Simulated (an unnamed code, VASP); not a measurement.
**One calculation of CdS, two programs**

```xyz
2
Lattice="0.0000 2.9126 2.9126 2.9126 0.0000 2.9126 2.9126 2.9126 0.0000" Properties=species:S:1:pos:R:3 pbc="T T T"
Cd    0.0000    0.0000    0.0000
S     1.4563    1.4563    1.4563
```

Alike in both runs: functional PBEsol; k mesh 8 × 8 × 8; occupations gaussian, width 0.02 eV; no spin polarisation.

The unnamed code relaxed the structure, and its values are those at the end. VASP's run is a single point on that final structure, the one shown.

|  | VASP | unnamed code |
| --- | --- | --- |
| version | VASP 6.6.1 | unnamed code |
| potentials or method | VASP PAW PBE potentials, release 64 (Cd, S) | scalar-relativistic, plane waves, PAW |
| plane-wave cutoff (eV) | 500 | 420 |
| valence electrons in the cell | 18 | 26 |

|  | VASP | unnamed code | unnamed code less VASP |
| --- | --- | --- | --- |
| gap on the k mesh at the Fermi level (eV) | 1.02 | 1.01 | -0.006 |
| least direct gap on the mesh (eV) | 1.02 | 1.01 | -0.006 |
| pressure (GPa) | 0.4 | 0.0 | -0.37 |

VASP's potentials were made for PBE, not for PBEsol, and the unnamed code warns of the same on its side. VASP's potentials hold 18 valence electrons a cell and the unnamed code's 26, so a difference there can come from the potentials and not from the codes.

Time and hardware:

- unnamed code: 4.6 s of wall time on 4 threads of an Arm Neoverse N1, started by `dft run input.yaml --threads 4 --pin off --max-ram 10240MiB --backend cpu --events-out ev --progress --plain --runs-dir out`.

Each run was timed once on a host shared with other jobs, which can slow it. The unnamed code's time covers its whole relaxation, of 3 steps. The unnamed code was a development build.
